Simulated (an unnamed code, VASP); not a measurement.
# One calculation of K, two programs

INCAR

```
SYSTEM = K
ALGO     = Normal         ! electronic algorithm
EDIFF    = 1E-6           ! SCF threshold, eV
ENCUT    = 520            ! plane-wave cutoff, eV
GGA      = CA             ! functional
ISIF     = 2              ! what is computed and relaxed
ISMEAR   = -1             ! smearing method
LASPH    = .True.         ! aspherical terms in the spheres
LCHARG   = .False.        ! write CHGCAR
LREAL    = .False.        ! projectors in reciprocal space
LWAVE    = .False.        ! write WAVECAR
NBANDS   = 10             ! bands
NELM     = 60             ! most SCF steps
PREC     = Accurate       ! precision mode
SIGMA    = 0.01           ! smearing width, eV
```

The input KPOINTS:

```
k-points
0
Gamma
  9 9 9
  0 0 0
```

The input POSCAR:

```
K
1.0
   -2.5241928768      2.5241928768      2.5241928768
    2.5241928768     -2.5241928768      2.5241928768
    2.5241928768      2.5241928768     -2.5241928768
K
1
Direct
    0.0000000000      0.0000000000      0.0000000000
```

Input for the unnamed code:

```yaml
crystal:
  lattice:
    - [-2.5241928768, 2.5241928768, 2.5241928768]
    - [2.5241928768, -2.5241928768, 2.5241928768]
    - [2.5241928768, 2.5241928768, -2.5241928768]
  atoms:
    - { symbol: K, position: [0.0, 0.0, 0.0] }
hamiltonian:
  xc: lda
  pseudopotentials:
    kind: paw
    paw:
      K: "pseudopotentials/K.paw"
basis:
  ecutwfc: 420
  fft_grid_basis: typed
kpoints:
  mp_grid: { grid: [9, 9, 9], shift: [0, 0, 0] }
magnetization:
  spin_polarized: false
scf:
  occupations: { method: fermi_dirac, width: 0.01 }
  lower_state_search: "off"
output:
  stress: true
```

Alike in both runs: task single point; functional LDA; k mesh 9 × 9 × 9; occupations fermi-dirac, width 0.01 eV; no spin polarisation.

|  | VASP | unnamed code |
| --- | --- | --- |
| version | VASP 6.6.1 | unnamed code |
| potentials or method | VASP PAW LDA potentials, release 64 (K_sv), cutoff 520 eV | plane waves (420 eV) with PAW, scalar-relativistic |
| valence electrons in the cell | 9 | 9 |

```csv
,VASP,unnamed code,unnamed code less VASP
pressure (GPa),0.0,0.0,+0.02
```

LDA's correlation is that of Perdew and Zunger in VASP and of Perdew and Wang (1992) in the unnamed code.

Time and hardware:

|  | unnamed code | VASP |
| --- | --- | --- |
| wall time | 0.48 s | not given |
| run on | 2 threads | 1 core |
| processor | Arm Neoverse V2 | AMD EPYC 7R13 |
| launch command | `dft run input.yaml --threads 2 --pin off --max-ram 5120MiB --backend cpu --events-out ev --progress --plain --runs-dir out` | `mpirun -np 1 vasp_std > vasp.out` |

Each run was timed once on a host shared with other jobs, which can slow it. A time includes anything else that the run computed. The unnamed code was a development build. These times show the scale of the cost.
